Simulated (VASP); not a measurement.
Runs of VASP 6.6.1 on Ru. The structure is that of space group Fd-3m (No. 227), or close to it. The cells are those of the table. 

| task | cell | smearing | gap on the mesh (eV) | pressure (GPa) |
| --- | --- | --- | --- | --- |
| electric field gradients | a = 3.932 Å, angles 60.0°, 2 atoms | fermi-dirac 0.03 eV | none | (b) |
| electric field gradients | a = 3.831 Å, angles 60.0°, 2 atoms | fermi-dirac 0.03 eV | none | 3.8 |
| single point | a = 3.857 Å, angles 60.0°, 2 atoms | gaussian 0.05 eV | none | 0.3 |
| single point | a = 3.882 Å, angles 60.0°, 2 atoms | fermi-dirac 0.03 eV | none | -2.9 |
| single point | a = 3.857 Å, angles 60.0°, 2 atoms | methfessel-paxton 0.2 eV | none | 0.2 |
| single point | a = 3.838, b = 3.838, c = 3.896 Å, angles 59.5, 59.5, 61.0°, 2 atoms | fermi-dirac 0.03 eV | none | 0.2 |
| single point | a = 3.857 Å, angles 60.0°, 2 atoms | methfessel-paxton 0.15 eV | none | 0.2 |
| electric field gradients | a = 3.857 Å, angles 60.0°, 2 atoms | fermi-dirac 0.03 eV | none | (a) |
| electric field gradients | a = 3.778 Å, angles 60.0°, 2 atoms | fermi-dirac 0.03 eV | none | 12.0 |
| single point | a = 3.778 Å, angles 60.0°, 2 atoms | fermi-dirac 0.03 eV | none | 12.0 |
| electric field gradients | a = 3.838, b = 3.838, c = 3.896 Å, angles 59.5, 59.5, 61.0°, 2 atoms | fermi-dirac 0.03 eV | none | 0.2 |

Alike in all rows: level PBE; potentials or basis VASP PAW PBE potentials, release 64 (Ru_pv); no spin polarisation; k mesh 10 × 10 × 10; cutoff (eV) 520.

**Question.** Fill in the values left out.

**Answer.** (a) 0.7; (b) -8.1.

Caveats: forces of over 1 eV/Å act on the atoms, so gaps and moduli don't describe the material at rest (some runs).

A k mesh can miss the band edges, and the runs leave out spin-orbit coupling on Ru.

A gap of «none» marks levels without a gap at the run's occupations.

Timing: 11 timed runs behind this (inputs of 2 atoms) took 17 s to 10 min of wall time each (median 53 s), on one MPI rank of AMD EPYC 9R45 (Zen 5) or Intel Xeon 8259CL. Launch command: `mpirun -np 1 vasp_std > vasp.out`. The hosts were shared, so the times are rough.
